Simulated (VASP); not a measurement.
A run of VASP 6.6.1 is set up as follows.

The input INCAR:

```
SYSTEM = Ni
ALGO     = Normal         ! electronic algorithm
DIPOL    = 0.5 0.5 0.294
EDIFF    = 1E-6           ! SCF threshold, eV
ENCUT    = 520            ! plane-wave cutoff, eV
GGA      = PE             ! functional
IDIPOL   = 3            
ISIF     = 2              ! what is computed and relaxed
ISMEAR   = 0              ! smearing method
ISPIN    = 2              ! spin polarisation
LASPH    = .True.         ! aspherical terms in the spheres
LCHARG   = .False.        ! write CHGCAR
LDIPOL   = .True.       
LMAXMIX  = 4              ! l up to which the mixer works
LORBIT   = 11             ! projections on sites
LREAL    = .False.        ! projectors in reciprocal space
LWAVE    = .False.        ! write WAVECAR
MAGMOM   = 2              ! initial moments
NBANDS   = 15             ! bands
NELM     = 150            ! most SCF steps
PREC     = Accurate       ! precision mode
SIGMA    = 0.1            ! smearing width, eV
```

File KPOINTS:

```
k-points
0
Gamma
  8 8 1
  0 0 0
```

The input POSCAR:

```
Ni
1.0
    2.2591075433      0.0000000000      0.0000000000
    0.0000000000      2.2591075433      0.0000000000
    0.0000000000      0.0000000000     23.8000000000
Ni
1
Direct
    0.5000000000      0.5000000000      0.2941176471
```

Potentials or basis: VASP PAW PBE potentials, release 64 (Ni).

The run is started by

```sh
$ cat potpaw_PBE.64/Ni/POTCAR > POTCAR
$ mpirun -np 1 vasp_std > vasp.out
```

Task: What does it give for the net moment?

Result: 0.87 μB per cell.

Task: Predict the site moments.

Result: Ni +0.90 μB.

Time and hardware: the PBE single point behind this took 57 s of wall time on one MPI rank of Intel Xeon Platinum 8559C (Emerald Rapids). The host was shared, so the time is rough.
